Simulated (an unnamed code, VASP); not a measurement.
**Two plane-wave programs on Sb2Se3**

File INCAR:

```
PREC = Accurate ; ENCUT = 500
EDIFF = 1E-7 ; ISMEAR = 0
SIGMA = 0.15 ; LREAL = False
LASPH = True ; NELM = 120
ALGO = Normal ; ISIF = 3
LWAVE = False ; LCHARG = False
GGA = PE ; IBRION = 2
NSW = 36 ; EDIFFG = -0.08
GGA_COMPAT = False ; NELMIN = 4
```

File KPOINTS:

```
regular mesh
0
Gamma
  2 2 2
```

POSCAR

```
Sb2Se3
1.0
    0.0000000000      5.2619859700      5.2619859700
    5.2619859700      0.0000000000      5.2619859700
    5.2619859700      5.2619859700      0.0000000000
Sb Se
4 6
Direct
    0.1250000000      0.1250000000      0.1250000000
    0.1250000000      0.1250000000      0.6250000000
    0.1250000000      0.6250000000      0.1250000000
    0.6250000000      0.1250000000      0.1250000000
    0.6250000000      0.6250000000      0.6250000000
    0.6250000000      0.6250000000      0.1250000000
    0.6250000000      0.1250000000      0.6250000000
    0.1250000000      0.6250000000      0.6250000000
    0.0000000000      0.0000000000      0.0000000000
    0.2500000000      0.2500000000      0.2500000000
```

Input for the unnamed code:

```yaml
crystal:
  lattice:
    - [0.0, 5.26198597, 5.26198597]
    - [5.26198597, 0.0, 5.26198597]
    - [5.26198597, 5.26198597, 0.0]
  atoms:
    - { symbol: Sb, position: [0.125, 0.125, 0.125] }
    - { symbol: Sb, position: [0.125, 0.125, 0.625] }
    - { symbol: Sb, position: [0.125, 0.625, 0.125] }
    - { symbol: Sb, position: [0.625, 0.125, 0.125] }
    - { symbol: Se, position: [0.625, 0.625, 0.625] }
    - { symbol: Se, position: [0.625, 0.625, 0.125] }
    - { symbol: Se, position: [0.625, 0.125, 0.625] }
    - { symbol: Se, position: [0.125, 0.625, 0.625] }
    - { symbol: Se, position: [0.0, 0.0, 0.0] }
    - { symbol: Se, position: [0.25, 0.25, 0.25] }
basis:
  ecutwfc: 420
kpoints:
  mp_grid: { grid: [2, 2, 2] }
hamiltonian:
  xc: pbe
scf:
  occupations: { method: gaussian, width: 0.15 }
  lower_state_search: "off"
output:
  forces: true
  stress: true
  eigenvalues: true
relax:
  adjacent_minimum: "off"
  f_tol: 0.08
  max_steps: 16
  cell: { stress_tol: 0.8 }
```

Alike in both runs: task relaxation of cell and atoms; functional PBE; k mesh 2 × 2 × 2; occupations gaussian, width 0.15 eV; no spin polarisation.

|  | VASP | unnamed code |
| --- | --- | --- |
| version | VASP 6.6.1 | unnamed code |
| potentials or method | VASP PAW PBE potentials, release 64 (Sb, Se), cutoff 500 eV | scalar-relativistic, plane waves, PAW |
| valence electrons in the cell | 56 | 156 |

VASP gave:

```
gap on the k mesh at the Fermi level, each at its own relaxed structure (eV) : none
relaxed volume (Å³/atom)                                                     : 40.39
relaxed cell length with the largest relative difference (Å)                 : 8.297
```

**Question.** Estimate the unnamed code's values.

**Answer.** gap on the k mesh at the Fermi level, each at its own relaxed structure (eV): none; relaxed volume (Å³/atom): 39.79; relaxed cell length with the largest relative difference (Å): 8.256.

A gap of «none» marks a metal or a gap that the smearing closes. VASP's potentials hold 56 valence electrons a cell and the unnamed code's 156, so a difference there can come from the potentials and not from the codes.

The k mesh is coarse, so the values compare programs but aren't converged. Neither program's run includes spin-orbit coupling. Noted on VASP's run: the volume moved by over 15 %.

How long it took:

|  | unnamed code | VASP |
| --- | --- | --- |
| wall time | 18 s | not given |
| run on | 1 thread | 1 core |
| processor | Intel Xeon 6975P-C (Granite Rapids) | Intel Xeon 6975P-C (Granite Rapids) |
| launch command | `dft run input.yaml --threads 1 --pin off --max-ram 2560MiB --backend cpu --events-out ev --progress --plain --runs-dir out` | `mpirun -np 1 vasp_std > vasp.out` |

Each run was timed once on a host shared with other jobs, which can slow it. The unnamed code's time covers its whole relaxation, of 5 steps. The unnamed code was a development build. These times show the scale of the cost.
